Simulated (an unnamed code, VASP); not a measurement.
**One calculation of BaO, two programs**

Contents of INCAR:

```
SYSTEM = BaO
PREC = Accurate
ENCUT = 520
EDIFF = 1E-8
ISMEAR = -1
SIGMA = 0.02
LREAL = .FALSE.
LASPH = .TRUE.
NELM = 120
ALGO = Normal
ISIF = 2
LWAVE = .FALSE.
LCHARG = .FALSE.
LEFG = .TRUE.
NBANDS = 15
GGA_COMPAT = .FALSE.
```

KPOINTS

```
Automatic mesh
0
G
  8 8 8
  0 0 0
```

POSCAR

```
BaO
1.0
    0.0000000000      2.7500000000      2.7775000000
    2.7500000000      0.0000000000      2.7775000000
    2.7500000000      2.7500000000      0.0000000000
Ba O
1 1
Direct
    0.0000000000      0.0000000000      0.0000000000
    0.5000000000      0.5000000000      0.5000000000
```

Input for the unnamed code:

```yaml
crystal:
  lattice:
    - [0.0, 2.75, 2.7775]
    - [2.75, 0.0, 2.7775]
    - [2.75, 2.75, 0.0]
  atoms:
    - { symbol: Ba, position: [0.0, 0.0, 0.0] }
    - { symbol: O, position: [0.5, 0.5, 0.5] }
kpoints:
  mp_grid: { grid: [8, 8, 8] }
scf:
  occupations: { method: fermi_dirac, width: 0.02 }
hamiltonian:
  xc: lda
  pseudopotentials: { kind: all_electron, datasets: crystal }
output:
  forces: true
  stress: true
  eigenvalues: true
  efg: { contact_densities: true }
```

Change from the starting cell: zz strain of +1 %, crystal datasets.

Alike in both runs: task electric field gradients; functional LDA; k mesh 8 × 8 × 8; occupations fermi-dirac, width 0.02 eV; no spin polarisation.

|  | VASP | unnamed code |
| --- | --- | --- |
| version | VASP 6.6.1 | unnamed code |
| potentials or method | VASP PAW LDA potentials, release 64 (Ba_sv, O), cutoff 520 eV | all-electron PAW with datasets made for the crystal, scalar-relativistic |

VASP gave:

* gap on the k mesh at the Fermi level (eV): 1.75
* pressure (GPa): -1.7
* traceless stress, the component that is largest in VASP (GPa): -0.64
* size of Vzz on the site where it differs most (V/Å²): 16.5

**Question.** Which values does the unnamed code return?

**Answer.** gap on the k mesh at the Fermi level (eV): 1.83; pressure (GPa): -3.5; traceless stress, the component that is largest in VASP (GPa): -0.48; size of Vzz on the site where it differs most (V/Å²): 15.3.

LDA's correlation is that of Perdew and Zunger in VASP and of Perdew and Wang (1992) in the unnamed code. The unnamed code ran all-electron here, and VASP with PAW potentials.

Spin-orbit coupling is off throughout.

Cost of the runs:

- unnamed code: 7.2 s of wall time on 1 thread of an Intel Xeon Platinum 8488C (Sapphire Rapids), started by `dft run input.yaml --threads 1 --pin off --max-ram 3072MiB --backend cpu --events-out ev --progress --plain --runs-dir out`.

Each run was timed once on a host shared with other jobs, which can slow it. A run may also have computed things that aren't shown. The unnamed code was a development build.
